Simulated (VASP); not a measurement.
# Co (P6_3/mmc) in VASP: single point with r2SCAN

Aim: the single point of Co with r2SCAN.

Program: VASP 6.6.1. These are calculated values, not measurements. Logs are shortened: lines on timing, memory, paths and dates and some standing lists are left out, and cuts for length are marked.

**1. The cell of the first run**

The structure is hexagonal, space group P6_3/mmc (No. 194). The conventional cell has a = 2.333 Å, b = 2.333 Å, c = 8.325 Å, α = 90.00°, β = 90.00°, γ = 120.00°. Within 3.1 Å of Co (site symmetry -3m) lie 12 Co at 2.33 to 2.48 Å. Within 3.1 Å of Co (site symmetry -6m2) lie 12 Co at 2.33 to 2.48 Å.

**2. Single point, r2SCAN, collinear spin, antiferromagnetic start (9.81 Å³/atom)**

POSCAR

```
Co
1.0
    2.3327084546      0.0000000000      0.0000000000
   -1.1663542273      2.0201847813      0.0000000000
    0.0000000000      0.0000000000      8.3253710095
Co
4
Direct
    1.0000000000      1.0000000000      0.0000000000
    1.0000000000      0.0000000000      0.5000000000
    0.3333333333      0.6666666667      0.2500000000
    0.6666666667      0.3333333333      0.7500000000
```

INCAR.step1

```
  ALGO = Normal
  EDIFF = 1E-4
  ENCUT = 520
  GGA = PE
  ISMEAR = -1
  ISPIN = 2
  LASPH = True
  LCHARG = False
  LMAXMIX = 4
  LREAL = False
  LWAVE = True
  MAGMOM = 1.908 1.908 -1.898 -1.898
  NBANDS = 30
  NELM = 150
  PREC = Accurate
  SIGMA = 0.05
```

INCAR.step2

```
  ALGO = Normal
  EDIFF = 1E-6
  ENCUT = 520
  ISIF = 2
  ISMEAR = -1
  ISPIN = 2
  ISTART = 1
  LASPH = True
  LCHARG = True
  LELF = True
  LMAXMIX = 4
  LMIXTAU = True
  LORBIT = 11
  LREAL = False
  LVHAR = True
  LWAVE = False
  MAGMOM = 1.908 1.908 -1.898 -1.898
  METAGGA = R2SCAN
  NBANDS = 30
  NELM = 150
  PREC = Accurate
  SIGMA = 0.05
```

KPOINTS

```
k-points
0
Gamma
  17 17 4
```

Potentials or basis: VASP PAW PBE potentials, release 64 (Co).

On the command line:

```bash
$ cat potpaw_PBE.64/Co/POTCAR > POTCAR
$ cp INCAR.step1 INCAR
$ mpirun -np 1 vasp_std > vasp.out
$ cp INCAR.step2 INCAR
$ mpirun -np 1 vasp_std > vasp.out
```

OUTCAR:

```text
EDIFF = 1E-6
   ENCUT = 520
   ISIF = 2
   ISMEAR = -1
   ISPIN = 2
   ISTART = 1
   LASPH = True
   LORBIT = 11
   LREAL = False
   METAGGA = R2SCAN
   NELM = 150
   PREC = Accurate

 ion  position               nearest neighbor table
   1  0.000  0.000  0.000-   3 2.48   4 2.48   3 2.48   4 2.48   4 2.48   3 2.48
   2  0.000  0.000  0.500-   3 2.48   4 2.48   3 2.48   4 2.48   4 2.48   3 2.48
   3  0.333  0.667  0.250-   1 2.48   2 2.48   1 2.48   2 2.48   1 2.48   2 2.48
   4  0.667  0.333  0.750-   1 2.48   2 2.48   1 2.48   2 2.48   1 2.48   2 2.48

  LATTYP: Found a hexagonal cell.
 ALAT       =     2.3327084546
 C/A-ratio  =     3.5689719361

  Lattice vectors:

 A1 = (   2.3327084546,   0.0000000000,   0.0000000000)
 A2 = (  -1.1663542273,   2.0201847813,   0.0000000000)
 A3 = (   0.0000000000,   0.0000000000,   8.3253710095)

Analysis of symmetry for initial positions (statically):
=====================================================================
 Subroutine PRICEL returns:
 Original cell was already a primitive cell.

 Routine SETGRP: Setting up the symmetry group for a
 hexagonal supercell.

 Subroutine GETGRP returns: Found 24 space group operations
 (whereof 12 operations were pure point group operations)
 out of a pool of 24 trial point group operations.

The static configuration has the point symmetry D_3d.
 The point group associated with its full space group is D_6h.

Analysis of symmetry for dynamics (positions and initial velocities):
=====================================================================
 Subroutine PRICEL returns:
 Original cell was already a primitive cell.

 Routine SETGRP: Setting up the symmetry group for a
 hexagonal supercell.

 Subroutine GETGRP returns: Found 24 space group operations
 (whereof 12 operations were pure point group operations)
 out of a pool of 24 trial point group operations.

The dynamic configuration has the point symmetry D_3d.
 The point group associated with its full space group is D_6h.

Analysis of structural, dynamic, and magnetic symmetry:
=====================================================================
 Subroutine PRICEL returns:
 Original cell was already a primitive cell.

 Routine SETGRP: Setting up the symmetry group for a
 hexagonal supercell.

 Subroutine GETGRP returns: Found 24 space group operations
 (whereof 12 operations were pure point group operations)
 out of a pool of 24 trial point group operations.

The overall configuration has the point symmetry D_3d.
[... 132 lines left out ...]
   IVDW    =     0    specifies the selected vdW correction
   LEPSILON=     F    determine dielectric tensor
   LRPA    =     F    only Hartree local field effects (RPA)
 spin polarized calculation
  energy-cutoff  :      520.00
  volume of cell :       39.23
 maximum number of plane-waves:      1087
 NGX is ok and might be reduce to    18

 number of electron      35.9999989 magnetization       0.0025248

 number of electron      35.9999989 magnetization      -0.0030549

 Free energy of the ion-electron system (eV)
  ---------------------------------------------------
  ext. energy  EPLUGINS =         0.00000000
  ---------------------------------------------------
  free energy    TOTEN  =       -50.63226014 eV

  energy without entropy =      -50.56436955  energy(sigma->0) =      -50.59831484

 E-fermi :  11.4863     XC(G=0): -15.3019

 val. band max:       11.4851119292   @ k =   0.4706   0.0000   0.2500
 cond. band min:      11.4918859416   @ k =   0.2941   0.0588   0.2500
 fundamental gap:      0.0067740124
 Fermi energy:        11.4863265334

 spin component 1

 k-point     1 :       0.0000    0.0000    0.0000
  band No.  band energies     occupation
      1       1.6352      1.00000
      2       3.8569      1.00000
      3       3.8573      1.00000
      4       6.0201      1.00000
      5       8.5684      1.00000
      6       8.5806      1.00000
[... 781 lines left out ...]
     29      28.5693      0.00000
     30      28.6767      0.00000

 [... further k-points ...]

 spin component 2

 k-point     1 :       0.0000    0.0000    0.0000
  band No.  band energies     occupation
      1       1.6361      1.00000
      2       3.8569      1.00000
      3       3.8585      1.00000
      4       6.0183      1.00000
      5       8.5679      1.00000
      6       8.5739      1.00000
[... 781 lines left out ...]
     29      28.5707      0.00000
     30      28.6758      0.00000

 [... further k-points ...]

------------------------ aborting loop because EDIFF is reached ----------------------------------------

  FORCE on cell =-STRESS in cart. coord.  units (eV):
  Direction    XX          YY          ZZ          XY          YZ          ZX
  --------------------------------------------------------------------------------------
  -------------------------------------------------------------------------------------
  Total        4.8895353      4.8895353     -4.6107848      0.0000000      0.0000000     -0.0000000
  in kB      199.6746875    199.6746875   -188.2913095      0.0000000      0.0000000     -0.0000000
  external PRESSURE =      70.3526885 kB  Pullay stress =       0.0000000 kB

 VOLUME and BASIS-vectors are now :
 -----------------------------------------------------------------------------
  energy-cutoff  :      520.00
  volume of cell :       39.23
      direct lattice vectors                 reciprocal lattice vectors
     2.332708455  0.000000000  0.000000000     0.428686233  0.247502112  0.000000000
    -1.166354227  2.020184781  0.000000000     0.000000000  0.495004224  0.000000000
     0.000000000  0.000000000  8.325371009     0.000000000  0.000000000  0.120114767

 POSITION                                       TOTAL-FORCE (eV/Angst)
 -----------------------------------------------------------------------------------
      0.00000      0.00000      0.00000         0.000000      0.000000      0.000000
      0.00000      0.00000      4.16269         0.000000      0.000000      0.000000
     -0.00000      1.34679      2.08134         0.000000      0.000000     -0.000000
      1.16635      0.67339      6.24403        -0.000000     -0.000000      0.000000
 -----------------------------------------------------------------------------------
    total drift:                                0.000000     -0.000000      0.000000

  FREE ENERGIE OF THE ION-ELECTRON SYSTEM (eV)
  ---------------------------------------------------
  free  energy   TOTEN  =       -50.6322601390 eV

  energy  without entropy=      -50.5643695455  energy(sigma->0) =      -50.59831484

 total charge

# of ion       s       p       d       tot
------------------------------------------
    1        0.554   0.636   7.355   8.544
    2        0.554   0.636   7.355   8.544
    3        0.554   0.638   7.355   8.547
    4        0.554   0.638   7.355   8.547
--------------------------------------------------
tot          2.215   2.548  29.420  34.183

 magnetization (x)

# of ion       s       p       d       tot
------------------------------------------
    1        0.000   0.000   0.003   0.003
    2        0.000   0.000   0.003   0.003
    3        0.000   0.000  -0.005  -0.005
    4        0.000   0.000  -0.005  -0.005
--------------------------------------------------
tot          0.000   0.001  -0.004  -0.003
```

OUTCAR.step1:

```text
EDIFF = 1E-4
   ENCUT = 520
   GGA = PE
   ISMEAR = -1
   ISPIN = 2
[... 1838 lines left out ...]
      0.00000      0.00000      0.00000         0.000000      0.000000      0.000000
      0.00000      0.00000      4.16269         0.000000      0.000000      0.000000
     -0.00000      1.34679      2.08134        -0.000000      0.000000     -0.000000
      1.16635      0.67339      6.24403         0.000000      0.000000     -0.000000
 -----------------------------------------------------------------------------------
    total drift:                                0.000000     -0.000000      0.000000

  FREE ENERGIE OF THE ION-ELECTRON SYSTEM (eV)
  ---------------------------------------------------
  free  energy   TOTEN  =       -26.9877117040 eV

  energy  without entropy=      -26.9152510103  energy(sigma->0) =      -26.95148136
```

Run time: 51 min. Hardware: 1 thread of Intel Xeon 8259CL, shared host; peak memory 0.26 GiB.

What came out:

```
Free energy                                           : -50.6323 eV
Pressure                                              : 7.0 GPa
Band gap on the k mesh                                : zero (filled and empty bands overlap)
Net moment                                            : 0.00 μB per cell
Valence electrons inside the program's atomic spheres : Co 8.54, 8.55 (each value once)
```

Stress tensor (GPa, compression positive):
```
 19.97   0.00   0.00
  0.00  19.97   0.00
  0.00   0.00 -18.83
```

Caveat: the stress differs along the axes, from -19 to 20 GPa; the moments typed at the start vanished in this run; the PAW data sets were made with another functional, which shifts forces and pressure a little.
